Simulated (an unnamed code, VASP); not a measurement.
# One calculation of TlB, two programs

```
Tl B
1.0
    -1.83207   -1.83207    2.58952
     5.49621   -1.83207    2.58952
    -1.83207    5.49621    2.58952
Tl B
4 4
Cartesian
  0.0000 0.0000 2.5895
  1.8321 -1.8321 5.1790
  0.0000 3.6641 2.5895
  1.8321 1.8321 5.1790
  0.0000 0.0000 0.0000
  0.0000 3.6641 5.1790
  3.6641 0.0000 5.1790
  1.8321 1.8321 2.5895
```

Alike in both runs: task single point; functional PBE; k mesh 6 × 4 × 4; occupations gaussian, width 0.2 eV; no spin polarisation.

```csv
,VASP,unnamed code
version,VASP 6.6.1,unnamed code
potentials or method,"VASP PAW PBE potentials, release 64 (Tl_d, B)","scalar-relativistic, plane waves, PAW"
plane-wave cutoff (eV),520,420
valence electrons in the cell,64,64
```

|  | VASP | unnamed code | unnamed code less VASP |
| --- | --- | --- | --- |
| gap on the k mesh at the Fermi level (eV) | none | none | - |
| pressure (GPa) | 0.2 | 0.2 | +0.03 |
| traceless stress, the component that is largest in VASP (GPa) | 0.43 | 0.43 | -0.001 |

A gap of «none» marks a metal or a gap that the smearing closes.

Neither program's run includes spin-orbit coupling.

Time and hardware:

- unnamed code: 6.2 s of wall time on 1 thread of an AMD EPYC 7B13 (Zen 3), started by `dft run input.yaml --threads 1 --pin off --max-ram 2560MiB --backend cpu --events-out ev --progress --plain --runs-dir out`.

Each run was timed once on a host shared with other jobs, which can slow it. A time includes anything else that the run computed. The unnamed code was a development build. These times show the scale of the cost.
